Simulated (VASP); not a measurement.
# SiO2: single point with PBE0

SiO2:

```
CELL_PARAMETERS angstrom
0.00000 5.08139 7.09441
5.08139 0.00000 7.09441
5.08139 5.08139 0.00000
ATOMIC_POSITIONS crystal
Si 0.25000 0.25000 0.45577
Si 0.75000 0.75000 0.95577
Si 0.08077 0.66923 0.12500
Si 0.58077 0.16923 0.62500
Si 0.41923 0.83077 0.37500
Si 0.91923 0.33077 0.87500
Si 0.00000 0.00000 0.29423
Si 0.50000 0.50000 0.79423
O 0.08929 0.23608 0.66968
O 0.58929 0.73608 0.16968
O 0.48608 0.33929 0.75495
O 0.98608 0.83929 0.25495
O 0.41071 0.26392 0.49505
O 0.91071 0.76392 0.99505
O 0.20532 0.87005 0.38892
O 0.70532 0.37005 0.88892
O 0.01392 0.16071 0.08032
O 0.51392 0.66071 0.58032
O 0.37995 0.04468 0.36108
O 0.87995 0.54468 0.86108
O 0.29468 0.62995 0.96429
O 0.79468 0.12995 0.46429
O 0.12005 0.45532 0.28571
O 0.62005 0.95532 0.78571
```

```
Program             : VASP 6.6.1
Task                : single point
Functional          : PBE0
Potentials or basis : VASP PAW PBE potentials, release 64 (Si, O)
Cutoff              : 520 eV
k mesh              : 1 × 1 × 1
Occupations         : gaussian, width 0.01 eV
Spin                : no spin polarisation
```

| Property | Result |
| --- | --- |
| Pressure | -4.9 GPa |
| Largest force | 0.320 eV/Å |

Forces on the atoms (eV/Å):
```
Si  -0.040 -0.040  0.000
Si  -0.040 -0.040  0.000
Si   0.040 -0.040  0.000
Si   0.040 -0.040  0.000
Si  -0.040  0.040  0.000
Si  -0.040  0.040  0.000
Si   0.040  0.040  0.000
Si   0.040  0.040  0.000
O    0.187 -0.023  0.258
O    0.187 -0.023  0.258
O   -0.187  0.023  0.258
O   -0.187  0.023  0.258
O   -0.023  0.187 -0.258
O   -0.023  0.187 -0.258
O   -0.023 -0.187  0.258
O   -0.023 -0.187  0.258
O    0.023 -0.187 -0.258
O    0.023 -0.187 -0.258
O    0.187  0.023 -0.258
O    0.187  0.023 -0.258
O   -0.187 -0.023 -0.258
O   -0.187 -0.023 -0.258
O    0.023  0.187  0.258
O    0.023  0.187  0.258
```

Stress tensor (GPa, compression positive):
```
-4.81  0.00  0.00
 0.00 -4.81  0.00
 0.00  0.00 -4.98
```

Levels at points of the mesh, in eV from the Fermi level:
| k point | band 61 | band 62 | band 63 | band 64 | band 65 | band 66 | band 67 | band 68 |
| --- | --- | --- | --- | --- | --- | --- | --- | --- |
| (0.00, 0.00, 0.00) | -0.80 | -0.40 | -0.40 | -0.13 | 8.02 | 11.28 | 11.28 | 11.59 |

Wall time 5.4 min on 1 thread of Intel Xeon 8481C, with other jobs on the host, peak memory 0.61 GiB.

Caveat: the k points lie up to 0.98 Å⁻¹ apart, too coarse for converged energies, forces and pressures; the PAW data sets were made with another functional, which shifts forces and pressure a little.
